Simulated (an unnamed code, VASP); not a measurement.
# Sb: VASP beside the unnamed code

Contents of INCAR:

```
ALGO     = Normal         # electronic algorithm
EDIFF    = 1E-8           # SCF threshold, eV
ENCUT    = 400            # plane-wave cutoff, eV
GGA      = PS             # functional
GGA_COMPAT= False        
ISIF     = 2              # what is computed and relaxed
ISMEAR   = -1             # smearing method
LASPH    = True           # aspherical terms in the spheres
LCHARG   = False          # write CHGCAR
LEFG     = True         
LREAL    = False          # projectors in reciprocal space
LWAVE    = False          # write WAVECAR
NBANDS   = 8              # bands
NELM     = 120            # most SCF steps
PREC     = Accurate       # precision mode
SIGMA    = 0.05           # smearing width, eV
```

KPOINTS

```
k-points
0
Gamma
  19 19 19
```

The input POSCAR:

```
Sb
1.0
   -1.5050000000      1.5050000000      2.4552000000
    1.5050000000     -1.5050000000      2.4552000000
    1.5050000000      1.5050000000     -2.4552000000
Sb
1
Direct
    0.0000000000      0.0000000000      0.0000000000
```

Input for the unnamed code:

```yaml
crystal:
  lattice:
    - [-1.505, 1.505, 2.4552]
    - [1.505, -1.505, 2.4552]
    - [1.505, 1.505, -2.4552]
  atoms:
    - { symbol: Sb, position: [0.0, 0.0, 0.0] }
kpoints:
  mp_grid: { grid: [19, 19, 19] }
scf:
  occupations: { method: fermi_dirac, width: 0.05 }
hamiltonian:
  xc: pbesol
  pseudopotentials: { kind: paw }
output:
  forces: true
  stress: true
  eigenvalues: true
  efg: { contact_densities: true }
  write_density: true
  write_potential: true
  elf: true
  volumetric_format: npy
```

Change from the starting cell: zz strain of -1 %, PAW files.

Alike in both runs: task electric field gradients; functional PBEsol; k mesh 19 × 19 × 19; occupations fermi-dirac, width 0.05 eV; no spin polarisation.

|  | VASP | unnamed code |
| --- | --- | --- |
| version | VASP 6.6.1 | unnamed code |
| potentials or method | VASP PAW PBE potentials, release 64 (Sb) | PAW with the unnamed code's default frozen-core files, scalar-relativistic |
| plane-wave cutoff (eV) | 400 | 420 |
| valence electrons in the cell | 5 | 15 |

```csv
,VASP,unnamed code,unnamed code less VASP
pressure (GPa),16.6,16.3,-0.23
"traceless stress, the component that is largest in VASP (GPa)",-1.07,-0.96,+0.114
size of Vzz on the site where it differs most (V/Å²),34.7,34.1,-0.62
```

VASP's potentials were made for PBE, not for PBEsol. With one functional, cell and mesh, what is left measures potentials, basis and numerics. VASP's potentials hold 5 valence electrons a cell and the unnamed code's 15, so a difference there can come from the potentials and not from the codes.

Spin-orbit coupling is off throughout.

How long it took:

- unnamed code: 12 s of wall time on 1 thread of an Arm Neoverse V2, started by `dft run input.yaml --threads 1 --pin off --max-ram 3072MiB --backend cpu --events-out ev --progress --plain --runs-dir out`.

Each run was timed once on a shared host, so it is rough. A time includes anything else that the run computed. The unnamed code was a development build. These times show the scale of the cost.
